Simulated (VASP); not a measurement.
# Sn3As (Pm-3m) in VASP: single point with PBE

Aim: the single point of Sn3As with PBE.

All numbers are computed with VASP 6.6.1; they aren't measurements. Logs are shortened: lines on timing, memory, paths and dates and some standing lists are left out, and cuts for length are marked.

### 1 The cell of the first run

Symmetry: Pm-3m, No. 221, cubic system. Conventional cell: a = 4.589 Å, b = 4.589 Å, c = 4.589 Å, α = 90.00°, β = 90.00°, γ = 90.00°. Within 4.3 Å of As (site symmetry m-3m) lie 12 Sn at 3.25 Å. Within 4.3 Å of Sn (site symmetry 4/mmm) lie 4 As at 3.25 Å and 8 Sn at 3.25 Å.

### 2 Single point, PBE

Contents of POSCAR:

```
Sn3As
1.0
    4.5892140000      0.0000000000      0.0000000000
    0.0000000000      4.5892140000      0.0000000000
    0.0000000000      0.0000000000      4.5892140000
As Sn
1 3
Direct
    0.0000000000      0.0000000000      0.0000000000
    0.0000000000      0.5000000000      0.5000000000
    0.5000000000      0.0000000000      0.5000000000
    0.5000000000      0.5000000000      0.0000000000
```

Contents of INCAR.step1:

```
ALGO = Normal
EDIFF = 1E-6
ENCUT = 400
GGA = PE
GGA_COMPAT = F
ISIF = 2
ISMEAR = 1
LASPH = T
LCHARG = T
LORBIT = 11
LREAL = F
LWAVE = F
NBANDS = 32
NEDOS = 2001
NELM = 120
PREC = Accurate
SIGMA = 0.0881
```

Contents of KPOINTS.step1:

```
k-points
0
Gamma
  7 7 7
```

Contents of INCAR.step2:

```
ALGO = Normal
EDIFF = 1E-6
ENCUT = 400
GGA = PE
GGA_COMPAT = F
ICHARG = 11
ISIF = 2
ISMEAR = -5
LASPH = T
LCHARG = F
LORBIT = 11
LREAL = F
LWAVE = F
NEDOS = 2001
NELM = 120
PREC = Accurate
SIGMA = 0.0881
```

Contents of KPOINTS.step2:

```
k-points
0
Gamma
  11 11 11
```

Potentials or basis: VASP PAW PBE potentials, release 64 (As, Sn_d).

Command:

```bash
> cat potpaw_PBE.64/As/POTCAR potpaw_PBE.64/Sn_d/POTCAR > POTCAR
> cp INCAR.step1 INCAR
> cp KPOINTS.step1 KPOINTS
> mpirun -np 1 vasp_std > vasp.out
> cp INCAR.step2 INCAR
> cp KPOINTS.step2 KPOINTS
> mpirun -np 1 vasp_std > vasp.out
```

OUTCAR:

```text
EDIFF = 1E-6
   ENCUT = 400
   GGA = PE
   ICHARG = 11
   ISIF = 2
   ISMEAR = -5
   LASPH = T
   LORBIT = 11
   LREAL = F
   NELM = 120
   PREC = Accurate

 ion  position               nearest neighbor table
   1  0.000  0.000  0.000-   2 3.25   3 3.25   4 3.25   2 3.25   3 3.25   2 3.25   4 3.25   2 3.25
                             3 3.25   4 3.25   3 3.25   4 3.25
   2  0.000  0.500  0.500-   1 3.25   3 3.25   4 3.25   1 3.25   4 3.25   1 3.25   3 3.25   1 3.25
                             3 3.25   4 3.25   4 3.25   3 3.25
   3  0.500  0.000  0.500-   1 3.25   2 3.25   4 3.25   1 3.25   4 3.25   2 3.25   4 3.25   4 3.25
                             1 3.25   2 3.25   1 3.25   2 3.25
   4  0.500  0.500  0.000-   1 3.25   2 3.25   3 3.25   2 3.25   3 3.25   1 3.25   3 3.25   3 3.25
                             1 3.25   2 3.25   2 3.25   1 3.25

  LATTYP: Found a simple cubic cell.
 ALAT       =     4.5892140000

  Lattice vectors:

 A1 = (   4.5892140000,   0.0000000000,   0.0000000000)
 A2 = (   0.0000000000,   4.5892140000,   0.0000000000)
 A3 = (   0.0000000000,   0.0000000000,   4.5892140000)

Analysis of symmetry for initial positions (statically):
=====================================================================
 Subroutine PRICEL returns:
 Original cell was already a primitive cell.

 Routine SETGRP: Setting up the symmetry group for a
 simple cubic supercell.

 Subroutine GETGRP returns: Found 48 space group operations
 (whereof 48 operations were pure point group operations)
 out of a pool of 48 trial point group operations.

The static configuration has the point symmetry O_h .

Analysis of symmetry for dynamics (positions and initial velocities):
=====================================================================
 Subroutine PRICEL returns:
 Original cell was already a primitive cell.

 Routine SETGRP: Setting up the symmetry group for a
 simple cubic supercell.

 Subroutine GETGRP returns: Found 48 space group operations
 (whereof 48 operations were pure point group operations)
 out of a pool of 48 trial point group operations.

The dynamic configuration has the point symmetry O_h .

 Subroutine INISYM returns: Found 48 space group operations
 (whereof 48 operations are pure point group operations),
 and found     1 'primitive' translations

----------------------------------------------------------------------------------------

                                     Primitive cell

  volume of cell :      96.6529

  direct lattice vectors                    reciprocal lattice vectors
     4.589214000  0.000000000  0.000000000     0.217902238  0.000000000  0.000000000
     0.000000000  4.589214000  0.000000000     0.000000000  0.217902238  0.000000000
     0.000000000  0.000000000  4.589214000     0.000000000  0.000000000  0.217902238

  length of vectors
     4.589214000  4.589214000  4.589214000     0.217902238  0.217902238  0.217902238

  position of ions in fractional coordinates (direct lattice)
     0.000000000  0.000000000  0.000000000
     0.000000000  0.500000000  0.500000000
     0.500000000  0.000000000  0.500000000
     0.500000000  0.500000000  0.000000000

  ion indices of the primitive-cell ions
   primitive index   ion index
                 1           1
                 2           2
                 3           3
                 4           4

----------------------------------------------------------------------------------------

 KPOINTS: k-points

Automatic generation of k-mesh.
 Grid dimensions read from file:
 generate k-points for:   11   11   11

 Generating k-lattice:

  Cartesian coordinates                     Fractional coordinates (reciprocal lattice)
     0.019809294  0.000000000  0.000000000     0.090909091  0.000000000  0.000000000
     0.000000000  0.019809294  0.000000000     0.000000000  0.090909091  0.000000000
     0.000000000  0.000000000  0.019809294     0.000000000  0.000000000  0.090909091

  Length of vectors
     0.019809294  0.019809294  0.019809294

  Shift w.r.t. Gamma in fractional coordinates (k-lattice)
     0.000000000  0.000000000  0.000000000

 TETIRR: Found    651 inequivalent tetrahedra from     7986

 Subroutine IBZKPT returns following result:
 ===========================================

 Found     56 irreducible k-points:

 Following reciprocal coordinates:
            Coordinates               Weight
  0.000000  0.000000  0.000000      1.000000
  0.090909  0.000000  0.000000      6.000000
  0.181818  0.000000  0.000000      6.000000
  0.272727  0.000000  0.000000      6.000000
  0.363636  0.000000  0.000000      6.000000
  0.454545  0.000000  0.000000      6.000000
[... 16 lines left out ...]
  0.181818  0.090909  0.090909     24.000000
  0.272727  0.090909  0.090909     24.000000
 [... further k-points ...]
   k-points           NKPTS =     56   k-points in BZ     NKDIM =     56   number of bands    NBANDS=     28
   number of dos      NEDOS =   2001   number of ions     NIONS =      4
   total plane-waves  NPLWV =  27000
   dimension x,y,z NGX =    30 NGY =   30 NGZ =   30
   dimension x,y,z NGXF=    60 NGYF=   60 NGZF=   60
   ions per type =               1   3
   NGX,Y,Z   is equivalent  to a cutoff of  10.87, 10.87, 10.87 a.u.
   NGXF,Y,Z  is equivalent  to a cutoff of  21.74, 21.74, 21.74 a.u.
 SYSTEM =  unknown system
   PREC   = accura    normal or accurate (medium, high low for compatibility)
   ISTART =      0    job   : 0-new  1-cont  2-samecut
   ICHARG =     11    charge: 1-file 2-atom 10-const
   ISPIN  =      1    spin polarized calculation?
   LNONCOLLINEAR =      F non collinear calculations
   LSORBIT =      F    spin-orbit coupling
   LASPH  =      T    aspherical Exc in radial PAW
   ENCUT  =  400.0 eV  29.40 Ry    5.42 a.u.   7.48  7.48  7.48*2*pi/ulx,y,z
   NELM   =    120;   NELMIN=  2; NELMDL=  0     # of ELM steps
   EDIFF  = 0.1E-05   stopping-criterion for ELM
   LREAL  =      F    real-space projection
   EDIFFG = 0.1E-04   stopping-criterion for IOM
   NSW    =      0    number of steps for IOM
   IBRION =     -1    ionic relax: 0-MD 1-quasi-New 2-CG
   NFREE  =      0    steps in history (QN), initial steepest desc. (CG)
   ISIF   =      2    stress and relaxation
   ISYM   =      2    0-nonsym 1-usesym 2-fastsym
   POTIM  = 0.5000    time-step for ionic-motion
   TEBEG  =    0.0;   TEEND  =   0.0 temperature during run
   PSTRESS=    0.0 pullay stress
   NELECT =      47.0000    total number of electrons
   NUPDOWN=      -1.0000    fix difference up-down
   EMIN   =  10.00;   EMAX   =-10.00  energy-range for DOS
   EFERMI =   0.00;   METHOD = LEGACY
   ISMEAR =    -5;   SIGMA  =   0.09  broadening in eV -4-tet -1-fermi 0-gaus
   EFERMI_NEDOS =   21; number of points for ismear=-14 and -15
   IALGO  =     38    algorithm
   IMIX   =      4    mixing-type and parameters
     AMIX     =   0.40;   BMIX     =  1.00
     AMIX_MAG =   1.60;   BMIX_MAG =  1.00
  volume/ion in A,a.u.               =      24.16       163.06
  Fermi-wavevector in a.u.,A,eV,Ry     =   1.287367  2.432771 22.549134  1.657315
  Thomas-Fermi vector in A             =   2.419386
   LORBIT       =     11    0 simple, 1 ext, 2 COOP (PROOUT), +10 PAW based schemes
   GGA     = PE    functional components
   LHFCALC =     F    Hartree Fock is set to
   AEXX    =    0.0000 exact exchange contribution
   IVDW    =     0    specifies the selected vdW correction
   LEPSILON=     F    determine dielectric tensor
   LRPA    =     F    only Hartree local field effects (RPA)
 non-spin polarized calculation
 Fermi weights with tetrahedron method with Bloechl corrections
  energy-cutoff  :      400.00
  volume of cell :       96.65
 maximum number of plane-waves:      1791
 NGX is ok and might be reduce to    30

 number of electron      47.0000106 magnetization

 Free energy of the ion-electron system (eV)
  ---------------------------------------------------
  ext. energy  EPLUGINS =         0.00000000
  ---------------------------------------------------
  free energy    TOTEN  =       -15.55928175 eV

  energy without entropy =      -15.55928175  energy(sigma->0) =      -15.55928175

 E-fermi :   8.3458     XC(G=0): -10.6266

 val. band max:        8.5168635660   @ k =   0.1818   0.0000   0.0000
 cond. band min:       8.2306447856   @ k =   0.2727   0.0000   0.0000
 fundamental gap:     -0.2862187804
 Fermi energy:         8.3457676851

 k-point     1 :       0.0000    0.0000    0.0000
  band No.  band energies     occupation
      1     -13.4703      2.00000
      2     -13.4703      2.00000
      3     -13.4703      2.00000
      4     -13.4341      2.00000
      5     -13.3799      2.00000
      6     -13.3799      2.00000
[... 20 lines left out ...]
     27      10.8480      0.00000
     28      10.8480      0.00000

 k-point     2 :       0.0909    0.0000    0.0000
  band No.  band energies     occupation
      1     -13.4693      2.00000
      2     -13.4643      2.00000
      3     -13.4643      2.00000
      4     -13.4301      2.00000
      5     -13.3794      2.00000
      6     -13.3765      2.00000
[... 20 lines left out ...]
     27      10.6817      0.00000
     28      10.6817      0.00000

 k-point     3 :       0.1818    0.0000    0.0000
  band No.  band energies     occupation
      1     -13.4668      2.00000
      2     -13.4470      2.00000
      3     -13.4470      2.00000
      4     -13.4185      2.00000
      5     -13.3780      2.00000
      6     -13.3665      2.00000
[... 616 lines left out ...]
      3     -13.4415      2.00000
      4     -13.4092      2.00000
      5     -13.3721      2.00000
      6     -13.3628      2.00000
[... 20 lines left out ...]
     27       9.9670      0.00000
     28      10.9812      0.00000

 k-point    24 :       0.2727    0.0909    0.0909
  band No.  band energies     occupation
      1     -13.4535      2.00000
      2     -13.4215      2.00000
      3     -13.4178      2.00000
      4     -13.3903      2.00000
      5     -13.3694      2.00000
      6     -13.3465      2.00000
[... 20 lines left out ...]
     27       9.8544      0.00000
     28      10.9445      0.00000

 [... further k-points ...]

------------------------ aborting loop because EDIFF is reached ----------------------------------------

  FORCE on cell =-STRESS in cart. coord.  units (eV):
  Direction    XX          YY          ZZ          XY          YZ          ZX
  --------------------------------------------------------------------------------------
  -------------------------------------------------------------------------------------
  Total        2.2496827      2.2496827      2.2496827      0.0000000      0.0000000      0.0000000
  in kB       37.2921069     37.2921069     37.2921069      0.0000000      0.0000000      0.0000000
  external PRESSURE =      37.2921069 kB  Pullay stress =       0.0000000 kB

 VOLUME and BASIS-vectors are now :
 -----------------------------------------------------------------------------
  energy-cutoff  :      400.00
  volume of cell :       96.65
      direct lattice vectors                 reciprocal lattice vectors
     4.589214000  0.000000000  0.000000000     0.217902238  0.000000000  0.000000000
     0.000000000  4.589214000  0.000000000     0.000000000  0.217902238  0.000000000
     0.000000000  0.000000000  4.589214000     0.000000000  0.000000000  0.217902238

 POSITION                                       TOTAL-FORCE (eV/Angst)
 -----------------------------------------------------------------------------------
      0.00000      0.00000      0.00000         0.000000      0.000000      0.000000
      0.00000      2.29461      2.29461         0.000000      0.000000      0.000000
      2.29461      0.00000      2.29461         0.000000      0.000000      0.000000
      2.29461      2.29461      0.00000         0.000000      0.000000      0.000000
 -----------------------------------------------------------------------------------
    total drift:                                0.000000      0.000000     -0.000000

  FREE ENERGIE OF THE ION-ELECTRON SYSTEM (eV)
  ---------------------------------------------------
  free  energy   TOTEN  =       -15.5592817527 eV

  energy  without entropy=      -15.5592817527  energy(sigma->0) =      -15.55928175

 total charge

# of ion       s       p       d       tot
------------------------------------------
    1        1.321   1.306   0.028   2.655
    2        1.311   0.872   9.993  12.176
    3        1.311   0.872   9.993  12.176
    4        1.311   0.872   9.993  12.176
--------------------------------------------------
tot          5.255   3.921  30.007  39.182
```

It took 70 s on 1 thread of Intel Xeon (Emerald Rapids), shared host; peak memory 0.22 GiB.

What came out:

- Valence electrons inside the program's atomic spheres: As 2.65; Sn 12.18

Levels at points of the mesh, in eV from the Fermi level:
```tsv
k point	band 21	band 22	band 23	band 24	band 25	band 26
(0.00, 0.00, 0.00)	-4.31	-4.31	0.87	0.87	0.87	2.50
```

Caveat: spin-orbit coupling is left out, which moves the levels of the heavy elements.
